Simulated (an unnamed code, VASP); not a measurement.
One calculation of Y2TiB3, two programs

```
Y Ti B
1.0
     5.54903    0.00000    0.00000
    -2.77452    4.80560    0.00000
     0.00000    0.00000    4.04355
Y Ti B
2 1 3
Direct
  0.33333 0.66667 0.00000
  0.66667 0.33333 0.00000
  0.00000 0.00000 0.00000
  0.50000 0.00000 0.50000
  0.50000 0.50000 0.50000
  0.00000 0.50000 0.50000
```

Change from the starting cell: species swapped into the CeB2Ir3 type (P6/mmm, No. 191).

Alike in both runs: functional PBE; k mesh 6 × 6 × 6; occupations gaussian, width 0.1 eV; no spin polarisation.

The unnamed code relaxed the structure, and its values are those at the end. VASP's run is a single point on that final structure, the one shown.

|  | VASP | unnamed code |
| --- | --- | --- |
| version | VASP 6.6.1 | unnamed code |
| potentials or method | VASP PAW PBE potentials, release 64 (Y_sv, Ti_sv, B) | scalar-relativistic, plane waves, PAW |
| plane-wave cutoff (eV) | 520 | 420 |
| valence electrons in the cell | 43 | 43 |

VASP gave:

| Item | Value |
| --- | --- |
| gap on the k mesh at the Fermi level (eV) | none |
| pressure (GPa) | -0.2 |

Problem. What did the unnamed code give for the same quantities?

Solution. gap on the k mesh at the Fermi level (eV): none; pressure (GPa): 0.0.

A gap of «none» marks a metal or a gap that the smearing closes.

Cost of the runs:

- unnamed code: 292 s of wall time on 1 thread of an Intel Xeon at 2.5 GHz (Skylake/Cascade Lake), started by `dft run input.yaml --threads 1 --pin off --max-ram 2560MiB --backend cpu --events-out ev --progress --plain --runs-dir out`.

Each time is that of a single run on a host shared with other jobs, which can slow it. The unnamed code's time covers its whole relaxation, of 13 steps. The unnamed code was a development build.
